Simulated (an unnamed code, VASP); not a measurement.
**One calculation of HfO2, two programs**

Contents of INCAR:

```
PREC = Accurate
ENCUT = 520
EDIFF = 1E-6
ISMEAR = -1
SIGMA = 0.05
LREAL = False
LASPH = True
NELM = 100
ALGO = Normal
ISIF = 2
LWAVE = False
LCHARG = False
GGA = PE
NBANDS = 56
```

KPOINTS

```
Automatic mesh
0
Gamma
  4 4 4
```

The input POSCAR:

```
HfO2
1.0
    5.0803194000      0.0000000000      0.0000000000
    0.0000000000      5.1648674500      0.0000000000
    0.0000000000      0.0000000000      4.8908836500
Hf O
4 8
Direct
    0.2225908200      0.7817995800      0.2720679400
    0.7225908200      0.7182004200      0.7279320600
    0.7774091800      0.2182004200      0.2720679400
    0.2774091800      0.2817995800      0.7279320600
    0.1868153200      0.1636487800      0.1045346200
    0.6868153200      0.3363512200      0.8954653800
    0.8131846800      0.8363512200      0.1045346200
    0.3131846800      0.6636487800      0.8954653800
    0.0000000000      0.5000000000      0.4890544500
    0.5000000000      0.0000000000      0.5109455500
    0.0000000000      0.0000000000      0.5756249900
    0.5000000000      0.5000000000      0.4243750100
```

File input.yaml:

```yaml
crystal:
  lattice:
    - [5.0803194, 0.0, 0.0]
    - [0.0, 5.16486745, 0.0]
    - [0.0, 0.0, 4.89088365]
  atoms:
    - { symbol: Hf, position: [0.22259082, 0.78179958, 0.27206794] }
    - { symbol: Hf, position: [0.72259082, 0.71820042, 0.72793206] }
    - { symbol: Hf, position: [0.77740918, 0.21820042, 0.27206794] }
    - { symbol: Hf, position: [0.27740918, 0.28179958, 0.72793206] }
    - { symbol: O, position: [0.18681532, 0.16364878, 0.10453462] }
    - { symbol: O, position: [0.68681532, 0.33635122, 0.89546538] }
    - { symbol: O, position: [0.81318468, 0.83635122, 0.10453462] }
    - { symbol: O, position: [0.31318468, 0.66364878, 0.89546538] }
    - { symbol: O, position: [0.0, 0.5, 0.48905445] }
    - { symbol: O, position: [0.5, 0.0, 0.51094555] }
    - { symbol: O, position: [0.0, 0.0, 0.57562499] }
    - { symbol: O, position: [0.5, 0.5, 0.42437501] }
hamiltonian:
  xc: pbe
  pseudopotentials: { kind: paw }
kpoints:
  mp_grid: { grid: [4, 4, 4] }
scf:
  occupations: { method: fermi_dirac, width: 0.05 }
output:
  forces: true
  stress: true
  eigenvalues: true
```

Alike in both runs: task single point; functional PBE; k mesh 4 × 4 × 4; occupations fermi-dirac, width 0.05 eV; no spin polarisation.

|  | VASP | unnamed code |
| --- | --- | --- |
| version | VASP 6.6.1 | unnamed code |
| potentials or method | VASP PAW PBE potentials, release 64 (Hf_pv, O) | unnamed-code PAW |
| plane-wave cutoff (eV) | 520 | 420 |
| valence electrons in the cell | 88 | 152 |

```csv
,VASP,unnamed code,unnamed code less VASP
gap on the k mesh at the Fermi level (eV),3.83,3.86,+0.031
least direct gap on the mesh (eV),3.83,3.86,+0.031
pressure (GPa),6.5,9.9,+3.43
"traceless stress, the component that is largest in VASP (GPa)",-0.39,-0.57,-0.186
rms of the force components (eV/Å),0.043,0.081,+0.0377
```

Atom by atom the forces differ by 0.042 eV/Å (rms over components). VASP's potentials hold 88 valence electrons a cell and the unnamed code's 152, so a difference there can come from the potentials and not from the codes.

Neither program's run includes spin-orbit coupling.

Cost of the runs:

|  | VASP | unnamed code |
| --- | --- | --- |
| wall time | not given | 3.6 s |
| run on | 1 core | 4 threads |
| processor | AMD EPYC 7R43 (Zen 3) | Intel Xeon 6975P-C (Granite Rapids) |
| launch command | `mpirun -np 1 vasp_std > vasp.out` | `dft run input.yaml --threads 4 --pin off --max-ram 11264MiB --backend cpu --events-out ev --progress --plain --runs-dir out` |

Each run was timed once on a shared host, so it is rough. A run may also have computed things that aren't shown. The unnamed code was a development build. These times show the scale of the cost.
